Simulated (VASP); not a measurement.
# Al in VASP: single point with PBE

Aim: the single point of Al with PBE.

All numbers are computed with VASP 6.6.1; they aren't measurements. Logs are shortened: lines on timing, memory, paths and dates and some standing lists are left out, and cuts for length are marked.

## (1) The cell of the first run

The cell holds a slab with vacuum, 6 atoms: a = 2.920 Å, b = 2.920 Å, c = 34.688 Å, α = 90.00°, β = 90.00°, γ = 120.00°.

## (2) Single point, PBE

Contents of INCAR:

```
SYSTEM = Al
ALGO = Normal ; DIPOL = 0.5 0.5 0.658
EDIFF = 1E-6 ; ENCUT = 400
GGA = PE ; GGA_COMPAT = .False.
IDIPOL = 3 ; ISIF = 2
ISMEAR = 1 ; LASPH = .True.
LCHARG = .False. ; LDIPOL = .True.
LREAL = .False. ; LWAVE = .False.
NBANDS = 18 ; NELM = 120
NELMDL = -8 ; PREC = Accurate
SIGMA = 0.1
```

Contents of KPOINTS:

```
k-points
0
Gamma
  15 15 1
  0 0 0
```

Contents of POSCAR:

```
Al
1.0
    1.4602435473      2.5292160153      0.0000000000
   -2.9204870946      0.0000000000      0.0000000000
    0.0000000000      0.0000000000     34.6881145231
Al
6
Direct
    0.0000000000      0.0000000000      0.4943115806
    0.6666666667      0.3333333333      0.5595817771
    0.3333333333      0.6666666667      0.6258532355
    0.0000000000      0.0000000000      0.6909512876
    0.6666666667      0.3333333333      0.7563191493
    0.3333333333      0.6666666667      0.8222971877
```

Potentials or basis: VASP PAW PBE potentials, release 64 (Al).

Launch:

```bash
cat potpaw_PBE.64/Al/POTCAR > POTCAR
mpirun -np 1 vasp_std > vasp.out
```

OUTCAR:

```text
SYSTEM = Al
   EDIFF = 1E-6
   ENCUT = 400
   GGA = PE
   ISIF = 2
   ISMEAR = 1
   LASPH = .True.
   LREAL = .False.
   NELM = 120
   NELMDL = -8
   PREC = Accurate

 ion  position               nearest neighbor table
   1  0.000  0.000  0.494-   2 2.82   2 2.82   2 2.82
   2  0.667  0.333  0.560-   1 2.82   1 2.82   1 2.82   3 2.85   3 2.85   3 2.85
   3  0.333  0.667  0.626-   4 2.82   4 2.82   4 2.82   2 2.85   2 2.85   2 2.85
   4  0.000  0.000  0.691-   3 2.82   3 2.82   3 2.82   5 2.83   5 2.83   5 2.83
   5  0.667  0.333  0.756-   4 2.83   4 2.83   4 2.83   6 2.84   6 2.84   6 2.84
   6  0.333  0.667  0.822-   5 2.84   5 2.84   5 2.84

  LATTYP: Found a hexagonal cell.
 ALAT       =     2.9204870946
 C/A-ratio  =    11.8775099495

  Lattice vectors:

 A1 = (   1.4602435473,   2.5292160153,   0.0000000000)
 A2 = (  -2.9204870946,   0.0000000000,   0.0000000000)
 A3 = (   0.0000000000,   0.0000000000,  34.6881145231)

Analysis of symmetry for initial positions (statically):
=====================================================================
 Subroutine PRICEL returns:
 Original cell was already a primitive cell.

 Routine SETGRP: Setting up the symmetry group for a
 hexagonal supercell.

 Subroutine GETGRP returns: Found  6 space group operations
 (whereof  6 operations were pure point group operations)
 out of a pool of 24 trial point group operations.

The static configuration has the point symmetry C_3v.

Analysis of symmetry for dynamics (positions and initial velocities):
=====================================================================
 Subroutine PRICEL returns:
 Original cell was already a primitive cell.

 Routine SETGRP: Setting up the symmetry group for a
 hexagonal supercell.

 Subroutine GETGRP returns: Found  6 space group operations
 (whereof  6 operations were pure point group operations)
 out of a pool of 24 trial point group operations.

The dynamic configuration has the point symmetry C_3v.

 Subroutine INISYM returns: Found  6 space group operations
 (whereof  6 operations are pure point group operations),
 and found     1 'primitive' translations

----------------------------------------------------------------------------------------

                                     Primitive cell

  volume of cell :     256.2252

  direct lattice vectors                    reciprocal lattice vectors
     1.460243547  2.529216015  0.000000000     0.000000000  0.395379435  0.000000000
    -2.920487095  0.000000000  0.000000000    -0.342408635  0.197689718  0.000000000
     0.000000000  0.000000000 34.688114523     0.000000000  0.000000000  0.028828318

  length of vectors
     2.920487095  2.920487095 34.688114523     0.395379435  0.395379435  0.028828318

  position of ions in fractional coordinates (direct lattice)
     0.000000000  0.000000000  0.494311581
     0.666666667  0.333333333  0.559581777
     0.333333333  0.666666667  0.625853236
     0.000000000  0.000000000  0.690951288
     0.666666667  0.333333333  0.756319149
     0.333333333  0.666666667  0.822297188

  ion indices of the primitive-cell ions
   primitive index   ion index
                 1           1
                 2           2
                 3           3
                 4           4
                 5           5
                 6           6

----------------------------------------------------------------------------------------

 KPOINTS: k-points

Automatic generation of k-mesh.
 Grid dimensions read from file:
 generate k-points for:   15   15    1

 Generating k-lattice:

  Cartesian coordinates                     Fractional coordinates (reciprocal lattice)
     0.000000000  0.026358629  0.000000000     0.066666667  0.000000000  0.000000000
    -0.022827242  0.013179315  0.000000000    -0.000000000  0.066666667  0.000000000
     0.000000000  0.000000000  0.028828318     0.000000000  0.000000000  1.000000000

  Length of vectors
     0.026358629  0.026358629  0.028828318

  Shift w.r.t. Gamma in fractional coordinates (k-lattice)
     0.000000000  0.000000000  0.000000000

 Subroutine IBZKPT returns following result:
 ===========================================

 Found     27 irreducible k-points:

 Following reciprocal coordinates:
            Coordinates               Weight
  0.000000  0.000000  0.000000      1.000000
  0.066667  0.000000  0.000000      6.000000
  0.133333  0.000000  0.000000      6.000000
  0.200000  0.000000  0.000000      6.000000
  0.266667  0.000000  0.000000      6.000000
  0.333333  0.000000  0.000000      6.000000
[... 16 lines left out ...]
  0.333333  0.200000  0.000000     12.000000
  0.400000  0.200000  0.000000      6.000000
 [... further k-points ...]
   k-points           NKPTS =     27   k-points in BZ     NKDIM =     27   number of bands    NBANDS=     18
   number of dos      NEDOS =    301   number of ions     NIONS =      6
   total plane-waves  NPLWV =  96000
   dimension x,y,z NGX =    20 NGY =   20 NGZ =  240
   dimension x,y,z NGXF=    40 NGYF=   40 NGZF=  480
   ions per type =               6
   NGX,Y,Z   is equivalent  to a cutoff of  11.38, 11.38, 11.50 a.u.
   NGXF,Y,Z  is equivalent  to a cutoff of  22.77, 22.77, 23.00 a.u.
 SYSTEM =  Al
   PREC   = accura    normal or accurate (medium, high low for compatibility)
   ISTART =      0    job   : 0-new  1-cont  2-samecut
   ICHARG =      2    charge: 1-file 2-atom 10-const
   ISPIN  =      1    spin polarized calculation?
   LNONCOLLINEAR =      F non collinear calculations
   LSORBIT =      F    spin-orbit coupling
   LASPH  =      T    aspherical Exc in radial PAW
   ENCUT  =  400.0 eV  29.40 Ry    5.42 a.u.   4.76  4.76 56.57*2*pi/ulx,y,z
   NELM   =    120;   NELMIN=  2; NELMDL= -8     # of ELM steps
   EDIFF  = 0.1E-05   stopping-criterion for ELM
   LREAL  =      F    real-space projection
   EDIFFG = 0.1E-04   stopping-criterion for IOM
   NSW    =      0    number of steps for IOM
   IBRION =     -1    ionic relax: 0-MD 1-quasi-New 2-CG
   NFREE  =      0    steps in history (QN), initial steepest desc. (CG)
   ISIF   =      2    stress and relaxation
   ISYM   =      2    0-nonsym 1-usesym 2-fastsym
   POTIM  = 0.5000    time-step for ionic-motion
   TEBEG  =    0.0;   TEEND  =   0.0 temperature during run
   PSTRESS=    0.0 pullay stress
   NELECT =      18.0000    total number of electrons
   NUPDOWN=      -1.0000    fix difference up-down
   EMIN   =  10.00;   EMAX   =-10.00  energy-range for DOS
   EFERMI =   0.00;   METHOD = LEGACY
   ISMEAR =     1;   SIGMA  =   0.10  broadening in eV -4-tet -1-fermi 0-gaus
   EFERMI_NEDOS =   21; number of points for ismear=-14 and -15
   IALGO  =     38    algorithm
   IMIX   =      4    mixing-type and parameters
     AMIX     =   0.40;   BMIX     =  1.00
     AMIX_MAG =   1.60;   BMIX_MAG =  1.00
  volume/ion in A,a.u.               =      42.70       288.18
  Fermi-wavevector in a.u.,A,eV,Ry     =   0.675499  1.276509  6.208333  0.456300
  Thomas-Fermi vector in A             =   1.752534
   LORBIT       =      0    0 simple, 1 ext, 2 COOP (PROOUT), +10 PAW based schemes
   GGA     = PE    functional components
   LHFCALC =     F    Hartree Fock is set to
   AEXX    =    0.0000 exact exchange contribution
   IVDW    =     0    specifies the selected vdW correction
   LEPSILON=     F    determine dielectric tensor
   LRPA    =     F    only Hartree local field effects (RPA)
 non-spin polarized calculation
 Methfessel and Paxton  Order N= 1 SIGMA  =   0.10
  energy-cutoff  :      400.00
  volume of cell :      256.23
 maximum number of plane-waves:      4690
 NGX is ok and might be reduce to    20

 dipolmoment           0.000000      0.000000      0.000044 electrons x Angstroem

 number of electron      18.0000000 magnetization

 dipolmoment           0.000000      0.000000     -0.000422 electrons x Angstroem

 Free energy of the ion-electron system (eV)
  ---------------------------------------------------
  ext. energy  EPLUGINS =         0.00000000
  ---------------------------------------------------
  free energy    TOTEN  =       -21.62495607 eV

  energy without entropy =      -21.62129762  energy(sigma->0) =      -21.62373658

 E-fermi :   0.6154     XC(G=0):  -4.5385

 val. band max:        0.6001265975   @ k =   0.3333   0.2000   0.0000
 cond. band min:       0.6178316066   @ k =   0.2667   0.1333   0.0000
 fundamental gap:      0.0177050091
 Fermi energy:         0.6154200567

 k-point     1 :       0.0000    0.0000    0.0000
  band No.  band energies     occupation
      1     -10.2187      2.00000
      2      -9.6823      2.00000
      3      -8.8468      2.00000
      4      -7.6583      2.00000
      5      -6.2047      2.00000
      6      -4.4113      2.00000
[... 10 lines left out ...]
     17       7.2463      0.00000
     18       8.9285      0.00000

 k-point     2 :       0.0667    0.0000    0.0000
  band No.  band energies     occupation
      1     -10.1161      2.00000
      2      -9.5800      2.00000
      3      -8.7450      2.00000
      4      -7.5571      2.00000
      5      -6.1042      2.00000
      6      -4.3107      2.00000
[... 10 lines left out ...]
     17       7.3393      0.00000
     18       8.7597      0.00000

 k-point     3 :       0.1333    0.0000    0.0000
  band No.  band energies     occupation
      1      -9.8084      2.00000
      2      -9.2733      2.00000
      3      -8.4398      2.00000
      4      -7.2539      2.00000
      5      -5.8031      2.00000
      6      -4.0098      2.00000
[... 412 lines left out ...]
 k-point    23 :       0.3333    0.2000    0.0000
  band No.  band energies     occupation
      1      -5.2698      2.00000
      2      -4.7505      2.00000
      3      -3.9458      2.00000
      4      -2.8106      2.00000
      5      -2.3300      2.00000
      6      -1.8490      2.00000
[... 10 lines left out ...]
     17       3.5933      0.00000
     18       4.2586      0.00000

 k-point    24 :       0.4000    0.2000    0.0000
  band No.  band energies     occupation
      1      -3.8894      2.00000
      2      -3.8865      2.00000
      3      -3.3846      2.00000
      4      -3.3675      2.00000
      5      -2.6380      2.00000
      6      -2.5541      2.00000
[... 10 lines left out ...]
     17       3.3368      0.00000
     18       3.4075      0.00000

 [... further k-points ...]

------------------------ aborting loop because EDIFF is reached ----------------------------------------

 vacuum level on the upper side and lower side of the slab       (xc-potential included)        -0.023        -0.013

  FORCE on cell =-STRESS in cart. coord.  units (eV):
  Direction    XX          YY          ZZ          XY          YZ          ZX
  --------------------------------------------------------------------------------------
  -------------------------------------------------------------------------------------
  Total       -2.7220874     -2.7220874      0.9016487      0.0000000     -0.0000000      0.0000000
  in kB      -17.0212222    -17.0212222      5.6380122      0.0000000     -0.0000000      0.0000000
  external PRESSURE =      -9.4681441 kB  Pullay stress =       0.0000000 kB

 VOLUME and BASIS-vectors are now :
 -----------------------------------------------------------------------------
  energy-cutoff  :      400.00
  volume of cell :      256.23
      direct lattice vectors                 reciprocal lattice vectors
     1.460243547  2.529216015  0.000000000     0.000000000  0.395379435  0.000000000
    -2.920487095  0.000000000  0.000000000    -0.342408635  0.197689718  0.000000000
     0.000000000  0.000000000 34.688114523     0.000000000  0.000000000  0.028828318

 POSITION                                       TOTAL-FORCE (eV/Angst)
 -----------------------------------------------------------------------------------
      0.00000      0.00000     17.14674        -0.000000      0.000000     -0.172016
      0.00000      1.68614     19.41084        -0.000000     -0.000000      0.179281
     -1.46024      0.84307     21.70967        -0.000000      0.000000     -0.074951
      0.00000      0.00000     23.96780        -0.000000      0.000000     -0.009413
      0.00000      1.68614     26.23529         0.000000      0.000000     -0.017460
     -1.46024      0.84307     28.52394        -0.000000      0.000000      0.094558
 -----------------------------------------------------------------------------------
    total drift:                                0.000000      0.000000      0.000014

  FREE ENERGIE OF THE ION-ELECTRON SYSTEM (eV)
  ---------------------------------------------------
  free  energy   TOTEN  =       -21.6249560689 eV

  energy  without entropy=      -21.6212976170  energy(sigma->0) =      -21.62373658

 vacuum level on the upper side and lower side of the slab         4.689         4.706
```

Wall time 5.2 min (1 thread of Intel Xeon (Emerald Rapids), shared host); peak memory 0.31 GiB.

Results:

```
Free energy            : -21.6250 eV
Largest force          : 0.179 eV/Å
Band gap on the k mesh : zero (bands 9 and 10 overlap by 3.34 eV)
```

Forces in eV/Å, atoms in the order of the input:
```
Al   0.000  0.000 -0.172
Al   0.000  0.000  0.179
Al   0.000  0.000 -0.075
Al   0.000  0.000 -0.009
Al   0.000  0.000 -0.017
Al   0.000  0.000  0.095
```

Levels at points of the mesh, in eV from the Fermi level:
| k point | band 7 | band 8 | band 9 | band 10 | band 11 | band 12 |
| --- | --- | --- | --- | --- | --- | --- |
| (0.00, 0.00, 0.00) | -3.39 | -1.17 | 0.95 | 2.76 | 3.73 | 4.27 |
